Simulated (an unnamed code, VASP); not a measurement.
# One calculation of WC, two programs

```
W C
1.0
     0.00000    2.17269    2.11837
     2.17269    0.00000    2.11837
     2.17269    2.17269    0.00000
W C
1 1
Cartesian
  0.0000 0.0000 0.0000
  2.1727 2.1727 2.1184
```

Change from the starting cell: strain +0.000 along x and y, -0.025 along z, atoms carried along.

Alike in both runs: task single point; functional PBEsol; k mesh 24 × 24 × 24; occupations gaussian, width 0.15 eV; no spin polarisation.

|  | VASP | unnamed code |
| --- | --- | --- |
| version | VASP 6.6.1 | unnamed code |
| potentials or method | VASP PAW PBE potentials, release 64 (W_sv, C) | scalar-relativistic, plane waves, PAW |
| plane-wave cutoff (eV) | 520 | 420 |
| valence electrons in the cell | 18 | 18 |

VASP gave:

* gap on the k mesh at the Fermi level (eV): none
* pressure (GPa): 12.3
* traceless stress, the component that is largest in VASP (GPa): 12.46

Q: Which values does the unnamed code return?

A: gap on the k mesh at the Fermi level (eV): none; pressure (GPa): 11.0; traceless stress, the component that is largest in VASP (GPa): 12.38.

VASP's potentials were made for PBE, not for PBEsol. A gap of «none» marks a metal or a gap that the smearing closes.

Neither program's run includes spin-orbit coupling.

How long it took:

- unnamed code: 8.8 s of wall time on 2 threads of an Arm Neoverse V2, started by `dft run input.yaml --threads 2 --pin off --max-ram 5120MiB --backend cpu --events-out ev --progress --plain --runs-dir out`.

Each run was timed once on a shared host, so it is rough. A run may also have computed things that aren't shown. The unnamed code was a development build.
